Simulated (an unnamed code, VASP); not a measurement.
## AlAu2: VASP beside the unnamed code

File INCAR:

```
  PREC = Accurate
  ENCUT = 520
  EDIFF = 1E-6
  ISMEAR = -1
  SIGMA = 0.05
  LREAL = False
  LASPH = True
  NELM = 60
  ALGO = Normal
  ISIF = 2
  LWAVE = False
  LCHARG = False
  GGA = PS
  NBANDS = 20
```

Contents of KPOINTS:

```
Automatic mesh
0
Gamma
  11 11 11
```

POSCAR

```
AlAu2
1.0
   -1.6935106090      1.6935106090      4.4569644475
    1.6935106090     -1.6935106090      4.4569644475
    1.6935106090      1.6935106090     -4.4569644475
Au Al
2 1
Direct
    0.3437272000      0.3437272000      0.0000000000
    0.6562728000      0.6562728000      0.0000000000
    0.0000000000      0.0000000000      0.0000000000
```

input.yaml

```yaml
crystal:
  lattice:
    - [-1.693510609, 1.693510609, 4.4569644475]
    - [1.693510609, -1.693510609, 4.4569644475]
    - [1.693510609, 1.693510609, -4.4569644475]
  atoms:
    - { symbol: Au, position: [0.3437272, 0.3437272, 0.0] }
    - { symbol: Au, position: [0.6562728, 0.6562728, 0.0] }
    - { symbol: Al, position: [0.0, 0.0, 0.0] }
kpoints:
  mp_grid: { grid: [11, 11, 11] }
scf:
  occupations: { method: fermi_dirac, width: 0.05 }
hamiltonian:
  xc: pbesol
  pseudopotentials: { kind: all_electron, lapw: { basis_error: 0.001 } }
output:
  forces: true
  stress: true
  eigenvalues: true
```

Change from the starting cell: volume scaled by 1.04.

Alike in both runs: task single point; functional PBEsol; k mesh 11 × 11 × 11; occupations fermi-dirac, width 0.05 eV; no spin polarisation.

|  | VASP | unnamed code |
| --- | --- | --- |
| version | VASP 6.6.1 | unnamed code |
| potentials or method | VASP PAW PBE potentials, release 64 (Au, Al), cutoff 520 eV | all-electron LAPW, scalar-relativistic |

The unnamed code gave:

```
gap on the k mesh at the Fermi level (eV)                     : none
pressure (GPa)                                                : -7.3
traceless stress, the component that is largest in VASP (GPa) : -0.55
```

Q: What did VASP give for the same quantities?

A: gap on the k mesh at the Fermi level (eV): none; pressure (GPa): -7.5; traceless stress, the component that is largest in VASP (GPa): -0.58.

VASP's potentials were made for PBE, not for PBEsol. A gap of «none» marks a metal or a gap that the smearing closes. The unnamed code ran all-electron here, and VASP with PAW potentials.

Neither program's run includes spin-orbit coupling.

Run times:

- unnamed code: 54 s of wall time on 2 threads of an Arm Neoverse V2, started by `dft run input.yaml --threads 2 --pin off --max-ram 8192MiB --backend cpu --events-out ev --progress --plain --runs-dir out`.

Each time is that of a single run on a shared host, so it is rough. A time includes anything else that the run computed. The unnamed code was a development build. These times show the scale of the cost.
